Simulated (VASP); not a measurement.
# SiC (Fm-3m) in VASP: settings compared

The runs below take SiC through single point, with PBE, r2SCAN.

Program: VASP 6.6.1. These are calculated values, not measurements. Logs are shortened: lines on timing, memory, paths and dates and some standing lists are left out, and cuts for length are marked.

## 1. The cell of the first run

Symmetry: Fm-3m, No. 225, cubic system. The conventional cell has a = 4.340 Å, b = 4.340 Å, c = 4.340 Å, α = 90.00°, β = 90.00°, γ = 90.00°. Si (site symmetry m-3m) has 6 C at 2.17 Å within 2.9 Å. C (site symmetry m-3m) has 6 Si at 2.17 Å within 2.9 Å.

## 2. Single point, PBE

Contents of INCAR:

```
SYSTEM = SiC
  PREC = Accurate
  ENCUT = 600
  EDIFF = 1E-6
  ISMEAR = -1
  SIGMA = 0.1
  LREAL = .FALSE.
  LASPH = .TRUE.
  NELM = 120
  ALGO = Normal
  ISIF = 2
  LWAVE = .FALSE.
  LCHARG = .FALSE.
  GGA = PE
  NBANDS = 11
  GGA_COMPAT = .FALSE.
```

Contents of KPOINTS:

```
Automatic mesh
0
G
  7 7 7
  0 0 0
```

Contents of POSCAR:

```
SiC
1.0
    0.0000000000      2.1699330000      2.1699330000
    2.1699330000      0.0000000000      2.1699330000
    2.1699330000      2.1699330000      0.0000000000
Si C
1 1
Direct
    0.0000000000      0.0000000000      0.0000000000
    0.5000000000      0.5000000000      0.5000000000
```

Potentials or basis: VASP PAW PBE potentials, release 64 (Si, C).

Launch:

```
$ cat potpaw_PBE.64/Si/POTCAR potpaw_PBE.64/C/POTCAR > POTCAR
$ mpirun -np 1 vasp_std > vasp.out
```

OUTCAR:

```text
SYSTEM = SiC
   PREC = Accurate
   ENCUT = 600
   EDIFF = 1E-6
   ISMEAR = -1
   LREAL = .FALSE.
   LASPH = .TRUE.
   NELM = 120
   ISIF = 2
   GGA = PE

 ion  position               nearest neighbor table
   1  0.000  0.000  0.000-   2 2.17   2 2.17   2 2.17   2 2.17   2 2.17   2 2.17
   2  0.500  0.500  0.500-   1 2.17   1 2.17   1 2.17   1 2.17   1 2.17   1 2.17

  LATTYP: Found a face centered cubic cell.
 ALAT       =     4.3398660000

  Lattice vectors:

 A1 = (   0.0000000000,   2.1699330000,   2.1699330000)
 A2 = (   2.1699330000,   0.0000000000,   2.1699330000)
 A3 = (   2.1699330000,   2.1699330000,   0.0000000000)

Analysis of symmetry for initial positions (statically):
=====================================================================
 Subroutine PRICEL returns:
 Original cell was already a primitive cell.

 Routine SETGRP: Setting up the symmetry group for a
 face centered cubic supercell.

 Subroutine GETGRP returns: Found 48 space group operations
 (whereof 48 operations were pure point group operations)
 out of a pool of 48 trial point group operations.

The static configuration has the point symmetry O_h .

Analysis of symmetry for dynamics (positions and initial velocities):
=====================================================================
 Subroutine PRICEL returns:
 Original cell was already a primitive cell.

 Routine SETGRP: Setting up the symmetry group for a
 face centered cubic supercell.

 Subroutine GETGRP returns: Found 48 space group operations
 (whereof 48 operations were pure point group operations)
 out of a pool of 48 trial point group operations.

The dynamic configuration has the point symmetry O_h .

 Subroutine INISYM returns: Found 48 space group operations
 (whereof 48 operations are pure point group operations),
 and found     1 'primitive' translations

----------------------------------------------------------------------------------------

                                     Primitive cell

  volume of cell :      20.4347

  direct lattice vectors                    reciprocal lattice vectors
     0.000000000  2.169933000  2.169933000    -0.230421861  0.230421861  0.230421861
     2.169933000  0.000000000  2.169933000     0.230421861 -0.230421861  0.230421861
     2.169933000  2.169933000  0.000000000     0.230421861  0.230421861 -0.230421861

  length of vectors
     3.068748678  3.068748678  3.068748678     0.399102370  0.399102370  0.399102370

  position of ions in fractional coordinates (direct lattice)
     0.000000000  0.000000000  0.000000000
     0.500000000  0.500000000  0.500000000

  ion indices of the primitive-cell ions
   primitive index   ion index
                 1           1
                 2           2

----------------------------------------------------------------------------------------

 KPOINTS: Automatic mesh

Automatic generation of k-mesh.
 Grid dimensions read from file:
 generate k-points for:    7    7    7

 Generating k-lattice:

  Cartesian coordinates                     Fractional coordinates (reciprocal lattice)
    -0.032917409  0.032917409  0.032917409     0.142857143  0.000000000  0.000000000
     0.032917409 -0.032917409  0.032917409     0.000000000  0.142857143  0.000000000
     0.032917409  0.032917409 -0.032917409     0.000000000  0.000000000  0.142857143

  Length of vectors
     0.057014624  0.057014624  0.057014624

  Shift w.r.t. Gamma in fractional coordinates (k-lattice)
     0.000000000  0.000000000  0.000000000

 Subroutine IBZKPT returns following result:
 ===========================================

 Found     20 irreducible k-points:

 Following reciprocal coordinates:
            Coordinates               Weight
  0.000000  0.000000  0.000000      1.000000
  0.142857  0.000000  0.000000      8.000000
  0.285714  0.000000  0.000000      8.000000
  0.428571  0.000000  0.000000      8.000000
  0.142857  0.142857  0.000000      6.000000
  0.285714  0.142857  0.000000     24.000000
[... 12 lines left out ...]
 -0.428571  0.428571  0.142857     24.000000
 -0.285714  0.428571  0.142857     24.000000
   k-points           NKPTS =     20   k-points in BZ     NKDIM =     20   number of bands    NBANDS=     11
   number of dos      NEDOS =    301   number of ions     NIONS =      2
   total plane-waves  NPLWV =  21952
   dimension x,y,z NGX =    28 NGY =   28 NGZ =   28
   dimension x,y,z NGXF=    56 NGYF=   56 NGZF=   56
   ions per type =               1   1
   NGX,Y,Z   is equivalent  to a cutoff of  15.17, 15.17, 15.17 a.u.
   NGXF,Y,Z  is equivalent  to a cutoff of  30.34, 30.34, 30.34 a.u.
 SYSTEM =  SiC
   PREC   = accura    normal or accurate (medium, high low for compatibility)
   ISTART =      0    job   : 0-new  1-cont  2-samecut
   ICHARG =      2    charge: 1-file 2-atom 10-const
   ISPIN  =      1    spin polarized calculation?
   LNONCOLLINEAR =      F non collinear calculations
   LSORBIT =      F    spin-orbit coupling
   LASPH  =      T    aspherical Exc in radial PAW
   ENCUT  =  600.0 eV  44.10 Ry    6.64 a.u.   6.13  6.13  6.13*2*pi/ulx,y,z
   NELM   =    120;   NELMIN=  2; NELMDL= -5     # of ELM steps
   EDIFF  = 0.1E-05   stopping-criterion for ELM
   LREAL  =      F    real-space projection
   EDIFFG = 0.1E-04   stopping-criterion for IOM
   NSW    =      0    number of steps for IOM
   IBRION =     -1    ionic relax: 0-MD 1-quasi-New 2-CG
   NFREE  =      0    steps in history (QN), initial steepest desc. (CG)
   ISIF   =      2    stress and relaxation
   ISYM   =      2    0-nonsym 1-usesym 2-fastsym
   POTIM  = 0.5000    time-step for ionic-motion
   TEBEG  =    0.0;   TEEND  =   0.0 temperature during run
   PSTRESS=    0.0 pullay stress
   NELECT =       8.0000    total number of electrons
   NUPDOWN=      -1.0000    fix difference up-down
   EMIN   =  10.00;   EMAX   =-10.00  energy-range for DOS
   EFERMI =   0.00;   METHOD = LEGACY
   ISMEAR =    -1;   SIGMA  =   0.10  broadening in eV -4-tet -1-fermi 0-gaus
   EFERMI_NEDOS =   21; number of points for ismear=-14 and -15
   IALGO  =     38    algorithm
   IMIX   =      4    mixing-type and parameters
     AMIX     =   0.40;   BMIX     =  1.00
     AMIX_MAG =   1.60;   BMIX_MAG =  1.00
  volume/ion in A,a.u.               =      10.22        68.95
  Fermi-wavevector in a.u.,A,eV,Ry     =   1.197609  2.263153 19.514402  1.434268
  Thomas-Fermi vector in A             =   2.333520
   LORBIT       =      0    0 simple, 1 ext, 2 COOP (PROOUT), +10 PAW based schemes
   GGA     = PE    functional components
   LHFCALC =     F    Hartree Fock is set to
   AEXX    =    0.0000 exact exchange contribution
   IVDW    =     0    specifies the selected vdW correction
   LEPSILON=     F    determine dielectric tensor
   LRPA    =     F    only Hartree local field effects (RPA)
 non-spin polarized calculation
  energy-cutoff  :      600.00
  volume of cell :       20.43
 maximum number of plane-waves:       701
 NGX is ok and might be reduce to    28

 number of electron       8.0000000 magnetization

 Free energy of the ion-electron system (eV)
  ---------------------------------------------------
  ext. energy  EPLUGINS =         0.00000000
  ---------------------------------------------------
  free energy    TOTEN  =       -13.14510373 eV

  energy without entropy =      -13.12718429  energy(sigma->0) =      -13.13614401

 E-fermi :   9.3293     XC(G=0): -11.7810

 val. band max:        9.2386928622   @ k =   0.1429   0.0000   0.0000
 cond. band min:       9.4012515886   @ k =   0.0000   0.0000   0.0000
 fundamental gap:      0.1625587264
 Fermi energy:         9.3292849606

 k-point     1 :       0.0000    0.0000    0.0000
  band No.  band energies     occupation
      1      -6.7884      2.00000
      2       9.4013      0.65493
      3       9.4013      0.65493
      4       9.4013      0.65493
      5      13.5060      0.00000
      6      18.2645      0.00000
      7      18.2645      0.00000
      8      18.2645      0.00000
      9      19.7441      0.00000
     10      19.7441      0.00000
     11      19.7441      0.00000

 k-point     2 :       0.1429    0.0000    0.0000
  band No.  band energies     occupation
      1      -6.3604      2.00000
      2       7.2060      2.00000
      3       9.2387      1.42433
      4       9.2387      1.42433
      5      14.3904      0.00000
      6      17.4257      0.00000
      7      17.4257      0.00000
      8      17.5720      0.00000
      9      19.3936      0.00000
     10      19.3936      0.00000
     11      19.7287      0.00000

 k-point     3 :       0.2857    0.0000    0.0000
  band No.  band energies     occupation
      1      -5.0961      2.00000
      2       3.5782      2.00000
      3       8.9699      1.94651
      4       8.9699      1.94651
      5      14.3556      0.00000
      6      15.2260      0.00000
      7      15.2260      0.00000
      8      17.3457      0.00000
      9      20.3975      0.00000
     10      21.7981      0.00000
     11      21.7981      0.00000

 k-point     4 :       0.4286    0.0000    0.0000
  band No.  band energies     occupation
      1      -3.1333      2.00000
      2       0.2590      2.00000
      3       8.8352      1.98581
      4       8.8352      1.98581
      5      13.9814      0.00000
      6      13.9814      0.00000
      7      14.0744      0.00000
      8      16.8095      0.00000
      9      22.0634      0.00000
     10      24.8925      0.00000
     11      24.8925      0.00000
[... 183 lines left out ...]
 k-point    18 :      -0.4286    0.2857    0.1429
  band No.  band energies     occupation
      1      -2.1505      2.00000
      2       1.2855      2.00000
      3       4.9729      2.00000
      4       6.3768      2.00000
      5      12.3960      0.00000
      6      14.9460      0.00000
      7      17.9500      0.00000
      8      19.2869      0.00000
      9      21.4998      0.00000
     10      23.5437      0.00000
     11      26.6268      0.00000

 k-point    19 :      -0.4286    0.4286    0.1429
  band No.  band energies     occupation
      1      -1.5850      2.00000
      2       2.4052      2.00000
      3       4.2133      2.00000
      4       4.5984      2.00000
      5      10.6414      0.00000
      6      15.3754      0.00000
      7      17.8063      0.00000
      8      20.8052      0.00000
      9      21.6762      0.00000
     10      25.6880      0.00000
     11      28.8167      0.00000

 k-point    20 :      -0.2857    0.4286    0.1429
  band No.  band energies     occupation
      1      -0.8234      2.00000
      2       1.9428      2.00000
      3       2.7015      2.00000
      4       4.9136      2.00000
      5      12.0881      0.00000
      6      16.0027      0.00000
      7      18.0713      0.00000
      8      19.5904      0.00000
      9      21.8536      0.00000
     10      23.5223      0.00000
     11      29.0603      0.00000

------------------------ aborting loop because EDIFF is reached ----------------------------------------

  FORCE on cell =-STRESS in cart. coord.  units (eV):
  Direction    XX          YY          ZZ          XY          YZ          ZX
  --------------------------------------------------------------------------------------
  -------------------------------------------------------------------------------------
  Total       -4.0650949     -4.0650949     -4.0650949      0.0000000      0.0000000      0.0000000
  in kB     -318.7221882   -318.7221882   -318.7221882      0.0000000      0.0000000      0.0000000
  external PRESSURE =    -318.7221882 kB  Pullay stress =       0.0000000 kB

 VOLUME and BASIS-vectors are now :
 -----------------------------------------------------------------------------
  energy-cutoff  :      600.00
  volume of cell :       20.43
      direct lattice vectors                 reciprocal lattice vectors
     0.000000000  2.169933000  2.169933000    -0.230421861  0.230421861  0.230421861
     2.169933000  0.000000000  2.169933000     0.230421861 -0.230421861  0.230421861
     2.169933000  2.169933000  0.000000000     0.230421861  0.230421861 -0.230421861

 POSITION                                       TOTAL-FORCE (eV/Angst)
 -----------------------------------------------------------------------------------
      0.00000      0.00000      0.00000        -0.000000     -0.000000     -0.000000
      2.16993      2.16993      2.16993         0.000000      0.000000      0.000000
 -----------------------------------------------------------------------------------
    total drift:                                0.000000      0.000000      0.000000

  FREE ENERGIE OF THE ION-ELECTRON SYSTEM (eV)
  ---------------------------------------------------
  free  energy   TOTEN  =       -13.1451037300 eV

  energy  without entropy=      -13.1271842855  energy(sigma->0) =      -13.13614401
```

Wall time 6.5 s (1 thread of Intel Xeon Platinum 8259CL at 2.50GHz (Skylake/Cascade Lake), shared host); peak memory 0.15 GiB.

What came out:

| Item | Value |
| --- | --- |
| Free energy | -13.1451 eV |
| Pressure | -31.9 GPa |
| Band gap on the k mesh | zero (bands 4 and 5 overlap by 2.09 eV) |

Caveat: the cell stands under tension.

(Continued in part 2 of 2.)

The gap in the log of VASP goes by the Fermi energy; the results here count the filled bands.